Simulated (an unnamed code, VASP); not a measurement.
# Two plane-wave programs on Sc2B2Sb

File INCAR:

```
PREC = Accurate ; ENCUT = 600
EDIFF = 1E-6 ; ISMEAR = 0
SIGMA = 0.1 ; LREAL = F
LASPH = T ; NELM = 100
ALGO = Fast ; ISIF = 3
LWAVE = F ; LCHARG = F
GGA = PE ; IBRION = 2
NSW = 100 ; EDIFFG = -0.01
```

File KPOINTS:

```
Automatic mesh
0
Gamma
  12 12 6
```

POSCAR

```
Sc2B2Sb
1.0
    4.3468864467      0.0000000000      0.0000000000
   -2.1734432233      3.7645140902      0.0000000000
    0.0000000000      0.0000000000      6.1199998367
Sc B Sb
2 2 1
Direct
    0.3333333333      0.6666666667      0.5000000000
    0.6666666667      0.3333333333      0.5000000000
    0.0000000000      0.0000000000      0.6322387348
    0.0000000000      0.0000000000      0.3677612652
    0.0000000000      0.0000000000      0.0000000000
```

Input for the unnamed code:

```yaml
crystal:
  lattice:
    - [4.3468864467, 0.0, 0.0]
    - [-2.1734432233, 3.7645140902, 0.0]
    - [0.0, 0.0, 6.1199998367]
  atoms:
    - { symbol: Sc, position: [0.3333333333, 0.6666666667, 0.5] }
    - { symbol: Sc, position: [0.6666666667, 0.3333333333, 0.5] }
    - { symbol: B, position: [0.0, 0.0, 0.6322387348] }
    - { symbol: B, position: [0.0, 0.0, 0.3677612652] }
    - { symbol: Sb, position: [0.0, 0.0, 0.0] }
basis:
  ecutwfc: 420
kpoints:
  mp_grid: { grid: [12, 12, 6] }
hamiltonian:
  xc: pbe
scf:
  occupations: { method: gaussian, width: 0.1 }
output:
  forces: true
  stress: true
  eigenvalues: true
relax:
  adjacent_minimum: "off"
  f_tol: 0.01
  max_steps: 80
  cell: { stress_tol: 0.05 }
```

Alike in both runs: task relaxation of cell and atoms; functional PBE; k mesh 12 × 12 × 6; occupations gaussian, width 0.1 eV; no spin polarisation.

```csv
,VASP,unnamed code
version,VASP 6.6.1,unnamed code
potentials or method,"VASP PAW PBE potentials, release 64 (Sc_sv, B, Sb)","scalar-relativistic, plane waves, PAW"
plane-wave cutoff (eV),600,420
valence electrons in the cell,33,43
```

```csv
,VASP,unnamed code,unnamed code less VASP
"gap on the k mesh at the Fermi level, each at its own relaxed structure (eV)",none,none,-
relaxed volume (Å³/atom),19.94,19.84,-0.096
relaxed length of the cell vector where the two differ most in proportion (Å),6.041,6.028,-0.0129
```

A gap of «none» marks a metal or a gap that the smearing closes. VASP's potentials hold 33 valence electrons a cell and the unnamed code's 43, so a difference there can come from the potentials and not from the codes.

Neither program's run includes spin-orbit coupling.

Run times:

|  | unnamed code | VASP |
| --- | --- | --- |
| wall time | 97 s | not given |
| run on | 1 thread | 1 core |
| processor | Arm Neoverse V2 | virtual AMD Turin |
| launch command | `dft run input.yaml --threads 1 --pin off --max-ram 2560MiB --backend cpu --events-out ev --progress --plain --runs-dir out` | `mpirun -np 1 vasp_std > vasp.out` |

Each run was timed once on a shared host, so it is rough. The unnamed code's time covers its whole relaxation, of 7 steps. The unnamed code was a development build. These times show the scale of the cost.
